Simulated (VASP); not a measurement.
The system is SrAs12Os4.

```
CELL_PARAMETERS angstrom
-4.28050 4.28050 4.28050
4.28050 -4.28050 4.28050
4.28050 4.28050 -4.28050
ATOMIC_POSITIONS crystal
Sr 0.00000 0.00000 0.00000
As 0.34906 0.19942 0.85035
As 0.65094 0.80058 0.14965
As 0.65094 0.50129 0.85035
As 0.34906 0.49871 0.14965
As 0.19942 0.85035 0.34906
As 0.80058 0.14965 0.65094
As 0.50129 0.85035 0.65094
As 0.49871 0.14965 0.34906
As 0.85035 0.34906 0.19942
As 0.14965 0.65094 0.80058
As 0.85035 0.65094 0.50129
As 0.14965 0.34906 0.49871
Os 0.00000 0.00000 0.50000
Os 0.50000 0.00000 0.00000
Os 0.00000 0.50000 0.00000
Os 0.50000 0.50000 0.50000
```

| Quantity | Value |
| --- | --- |
| Program | VASP 6.6.1 |
| Task | relaxation of cell and atoms |
| Functional | PBE |
| Potentials or basis | VASP PAW PBE potentials, release 64 (Sr_sv, As, Os) |
| Cutoff | 600 eV |
| k mesh | 4 × 4 × 4 |
| Occupations | gaussian, width 0.05 eV |
| Spin | no spin polarisation |

At the start: pressure 4.8 GPa; volume 18.45 Å³/atom.

How do energy, volume and symmetry change on relaxing?

Over 6 steps the energy falls by 9.5 meV/atom and the volume is 19.05 Å³/atom (+3.2 %); space group Im-3 (No. 204, to 0.1 Å) before and after.

The path:
```tsv
step	energy change (eV)	largest force (eV/Å)	pressure (GPa)	volume (Å³)
1	0.0000	0.2146	4.76	313.72
2	0.1232	0.1833	-5.55	339.30
3	-0.1555	0.0900	-0.08	324.28
4	-0.1555	0.0910	0.01	324.07
5	-0.1590	0.0626	0.02	323.98
6	-0.1619	0.0078	0.06	323.81
```

Final structure:
```xyz
17
Lattice="-4.3259 4.3259 4.3259 4.3259 -4.3259 4.3259 4.3259 4.3259 -4.3259" Properties=species:S:1:pos:R:3 pbc="T T T"
Sr    0.0000    0.0000    0.0000
As    3.0232    4.3259   -1.2935
As    1.3027    0.0000    5.6194
As    3.0232    4.3259    1.2935
As    1.3027    0.0000    3.0324
As    4.3259   -1.2935    3.0232
As    0.0000    5.6194    1.3027
As    4.3259    1.2935    3.0232
As    0.0000    3.0324    1.3027
As   -1.2935    3.0232    4.3259
As    5.6194    1.3027    0.0000
As    1.2935    3.0232    4.3259
As    3.0324    1.3027    0.0000
Os    2.1630    2.1630   -2.1630
Os   -2.1630    2.1630    2.1630
Os    2.1630   -2.1630    2.1630
Os    2.1630    2.1630    2.1630
```

Time and hardware: the PBE cell relaxation behind this (17 atoms in its input) needed 61 min on one MPI rank of virtual AMD Turin. Launch command: `mpirun -np 1 vasp_std > vasp.out`. The host was shared with other jobs, which can slow a run.
